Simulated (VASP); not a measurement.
# VN (I4/mmm) in VASP: notebook

The runs below take VN through electric field gradients, with PBE.

Everything below comes from runs of VASP 6.6.1. Logs are shortened: lines on timing, memory, paths and dates and some standing lists are left out, and cuts for length are marked.

### Step 1. The cell of the first run

Symmetry: I4/mmm, No. 139, tetragonal system. Conventional cell: a = 2.919 Å, b = 2.919 Å, c = 4.169 Å, α = 90.00°, β = 90.00°, γ = 90.00°. V (site symmetry 4/mmm) has 6 N at 2.06 to 2.08 Å within 2.7 Å. Within 2.7 Å of N (site symmetry 4/mmm) lie 6 V at 2.06 to 2.08 Å.

### Step 2. Electric field gradients, PBE, collinear spin, ferromagnetic start (zz strain of +1 %)

INCAR reads:

```
PREC = Accurate
ENCUT = 520
EDIFF = 1E-8
ISMEAR = -1
SIGMA = 0.08
LREAL = False
LASPH = True
NELM = 200
ALGO = Normal
ISIF = 2
LWAVE = False
LCHARG = False
ISPIN = 2
MAGMOM = 1.5 0
LORBIT = 11
LMAXMIX = 4
GGA = PE
LEFG = True
NBANDS = 20
GGA_COMPAT = False
```

KPOINTS reads:

```
regular mesh
0
Gamma
  14 14 14
```

POSCAR reads:

```
VN
1.0
    0.0000000000      2.0640000000      2.0846400000
    2.0640000000      0.0000000000      2.0846400000
    2.0640000000      2.0640000000      0.0000000000
V N
1 1
Direct
    0.0000000000      0.0000000000      0.0000000000
    0.5000000000      0.5000000000      0.5000000000
```

Potentials or basis: VASP PAW PBE potentials, release 64 (V_sv, N).

Command:

```bash
$ cat potpaw_PBE.64/V_sv/POTCAR potpaw_PBE.64/N/POTCAR > POTCAR
$ mpirun -np 1 vasp_std > vasp.out
```

OUTCAR:

```text
PREC = Accurate
   ENCUT = 520
   EDIFF = 1E-8
   ISMEAR = -1
   LREAL = False
   LASPH = True
   NELM = 200
   ISIF = 2
   ISPIN = 2
   LORBIT = 11
   GGA = PE

 ion  position               nearest neighbor table
   1  0.000  0.000  0.000-   2 2.06   2 2.06   2 2.06   2 2.06   2 2.08   2 2.08
   2  0.500  0.500  0.500-   1 2.06   1 2.06   1 2.06   1 2.06   1 2.08   1 2.08

  LATTYP: Found a body centered tetragonal cell.
 ALAT       =     2.9189367927
 C/A-ratio  =     1.4283556980

  Lattice vectors:

 A1 = (  -2.0640000000,   0.0000000000,   2.0846400000)
 A2 = (   2.0640000000,   0.0000000000,   2.0846400000)
 A3 = (   0.0000000000,   2.0640000000,  -2.0846400000)

Analysis of symmetry for initial positions (statically):
=====================================================================
 Subroutine PRICEL returns:
 Original cell was already a primitive cell.

 Routine SETGRP: Setting up the symmetry group for a
 body centered tetragonal supercell.

 Subroutine GETGRP returns: Found 16 space group operations
 (whereof 16 operations were pure point group operations)
 out of a pool of 16 trial point group operations.

The static configuration has the point symmetry D_4h.

Analysis of symmetry for dynamics (positions and initial velocities):
=====================================================================
 Subroutine PRICEL returns:
 Original cell was already a primitive cell.

 Routine SETGRP: Setting up the symmetry group for a
 body centered tetragonal supercell.

 Subroutine GETGRP returns: Found 16 space group operations
 (whereof 16 operations were pure point group operations)
 out of a pool of 16 trial point group operations.

The dynamic configuration has the point symmetry D_4h.

Analysis of structural, dynamic, and magnetic symmetry:
=====================================================================
 Subroutine PRICEL returns:
 Original cell was already a primitive cell.

 Routine SETGRP: Setting up the symmetry group for a
 body centered tetragonal supercell.

 Subroutine GETGRP returns: Found 16 space group operations
 (whereof 16 operations were pure point group operations)
 out of a pool of 16 trial point group operations.

[... 154 lines left out ...]

 spin component 1

 k-point     1 :       0.0000    0.0000    0.0000
  band No.  band energies     occupation
      1     -53.6869      1.00000
      2     -27.3307      1.00000
      3     -27.3307      1.00000
      4     -27.3245      1.00000
      5      -6.1121      1.00000
      6       9.5302      1.00000
[... 541 lines left out ...]
     19      35.2497      0.00000
     20      38.4989      0.00000

 [... further k-points ...]

 spin component 2

 k-point     1 :       0.0000    0.0000    0.0000
  band No.  band energies     occupation
      1     -53.6866      1.00000
      2     -27.3304      1.00000
      3     -27.3304      1.00000
      4     -27.3241      1.00000
      5      -6.1121      1.00000
      6       9.5302      1.00000
[... 541 lines left out ...]
     19      35.2498      0.00000
     20      38.4990      0.00000

 [... further k-points ...]
[... 5 lines left out ...]
  --------------------------------------------------------------------------------------
  -------------------------------------------------------------------------------------
  Total       -0.3491727     -0.3491727     -0.7848995      0.0000000      0.0000000      0.0000000
  in kB      -31.4970871    -31.4970871    -70.8017773      0.0000000      0.0000000      0.0000000
  external PRESSURE =     -44.5986505 kB  Pullay stress =       0.0000000 kB

 VOLUME and BASIS-vectors are now :
 -----------------------------------------------------------------------------
  energy-cutoff  :      520.00
  volume of cell :       17.76
      direct lattice vectors                 reciprocal lattice vectors
     0.000000000  2.064000000  2.084640000    -0.242248062  0.242248062  0.239849566
     2.064000000  0.000000000  2.084640000     0.242248062 -0.242248062  0.239849566
     2.064000000  2.064000000  0.000000000     0.242248062  0.242248062 -0.239849566

 POSITION                                       TOTAL-FORCE (eV/Angst)
 -----------------------------------------------------------------------------------
      0.00000      0.00000      0.00000        -0.000000      0.000000      0.000000
      2.06400      2.06400      2.08464         0.000000     -0.000000     -0.000000
 -----------------------------------------------------------------------------------
    total drift:                                0.000000     -0.000000     -0.000000

  FREE ENERGIE OF THE ION-ELECTRON SYSTEM (eV)
  ---------------------------------------------------
  free  energy   TOTEN  =       -19.3130327522 eV

  energy  without entropy=      -19.2750864768  energy(sigma->0) =      -19.29405961

 Electric field gradients (V/A^2)
---------------------------------------------------------------------
 ion       V_xx      V_yy      V_zz      V_xy      V_xz      V_yz
---------------------------------------------------------------------
   1      -3.838    -3.838     7.675     0.001     0.000     0.000
   2      -1.541    -1.541     3.082    -0.001    -0.001    -0.001
---------------------------------------------------------------------

 Electric field gradients after diagonalization (V/A^2)
 (convention: |V_zz| > |V_xx| > |V_yy|)
----------------------------------------------------------------------
 ion       V_xx      V_yy      V_zz     asymmetry (V_yy - V_xx)/ V_zz
----------------------------------------------------------------------
   1      -3.839    -3.837     7.675       0.000
   2      -1.542    -1.540     3.082       0.001
----------------------------------------------------------------------

           NMR quadrupolar parameters

 Cq : quadrupolar parameter    Cq=e*Q*V_zz/h
 eta: asymmetry parameters     (V_yy - V_xx)/ V_zz
 Q  : nuclear electric quadrupole moment in mb (millibarn)
----------------------------------------------------------------------
 ion       Cq(MHz)       eta       Q (mb)
----------------------------------------------------------------------
   1       0.019       0.000       1.000
   2       0.007       0.001       1.000
----------------------------------------------------------------------

 total charge

# of ion       s       p       d       tot
------------------------------------------
    1        2.234   6.269   3.130  11.634
    2        1.245   2.503   0.000   3.748
--------------------------------------------------
tot          3.479   8.773   3.130  15.382

 magnetization (x)

# of ion       s       p       d       tot
------------------------------------------
    1        0.000   0.000   0.000   0.000
    2       -0.000  -0.000   0.000  -0.000
--------------------------------------------------
tot          0.000  -0.000   0.000   0.000
```

stdout:

```text
POSCAR found type information on POSCAR V N
 POSCAR found :  2 types and       2 ions
 scaLAPACK will be used
 LDA part: xc-table for (Slater+PW92), standard interpolation
 POSCAR, INCAR and KPOINTS ok, starting setup
 FFT: planning ... GRIDC
 FFT: planning ... GRID_SOFT
 FFT: planning ... GRID
 WAVECAR not read
 entering main loop
ion   1

ion   2
```

It took 4.4 min on 1 thread of Oxide Virtual Turin-like, shared host; peak memory 0.22 GiB.

Results:

| Quantity | Value |
| --- | --- |
| Free energy | -19.3130 eV |
| Pressure | -4.5 GPa |
| Band gap on the k mesh | zero (filled and empty bands overlap) |
| Net moment | 0.00 μB per cell |
| Largest electric field gradient by atom | V +7.7; N +3.1 V/Å² |
| Valence electrons inside the program's atomic spheres | V 11.63; N 3.75 |

Levels at points of the mesh, in eV from the Fermi level:
Spin up:
| k point | band 5 | band 6 | band 7 | band 8 | band 9 | band 10 | band 11 | band 12 | band 13 | band 14 |
| --- | --- | --- | --- | --- | --- | --- | --- | --- | --- | --- |
| (0.00, 0.00, 0.00) | -17.85 | -2.21 | -2.19 | -2.19 | -1.55 | -1.46 | -1.46 | -0.48 | -0.42 | 5.82 |
| (0.50, 0.00, 0.00) | -15.20 | -8.77 | -5.98 | -5.98 | 0.56 | 0.60 | 1.43 | 4.83 | 4.97 | 6.19 |
| (0.50, 0.50, 0.00) | -16.08 | -6.65 | -3.72 | -3.57 | -3.57 | 0.49 | 1.18 | 1.18 | 2.57 | 10.26 |
| (0.50, 0.00, 0.50) | -16.07 | -6.57 | -3.73 | -3.64 | -3.63 | 0.50 | 1.16 | 1.21 | 2.62 | 10.22 |
Spin down:
```
           k point  band 5  band 6  band 7  band 8  band 9  band 10  band 11  band 12  band 13  band 14
(0.00, 0.00, 0.00)  -17.85   -2.21   -2.19   -2.19   -1.55    -1.46    -1.46    -0.48    -0.42     5.82
(0.50, 0.00, 0.00)  -15.20   -8.77   -5.98   -5.98    0.56     0.60     1.43     4.83     4.97     6.19
(0.50, 0.50, 0.00)  -16.08   -6.65   -3.72   -3.57   -3.57     0.49     1.18     1.18     2.57    10.26
(0.50, 0.00, 0.50)  -16.07   -6.57   -3.73   -3.64   -3.63     0.50     1.16     1.21     2.62    10.22
```

Electric field gradients, principal values (V/Å²):
| atom | least | middle | greatest (by size) |
| --- | --- | --- | --- |
| 1 V | -3.837 | -3.839 | 7.675 |
| 2 N | -1.540 | -1.542 | 3.082 |

Caveat: the cell differs from its parent crystal (zz strain of +1 %); the cell stands under tension; the moments typed at the start vanished in this run; without QUAD_EFG the Cq values of the log hold for a quadrupole moment of 1 mb, not for the nuclei.

[end of part 1 of 2]
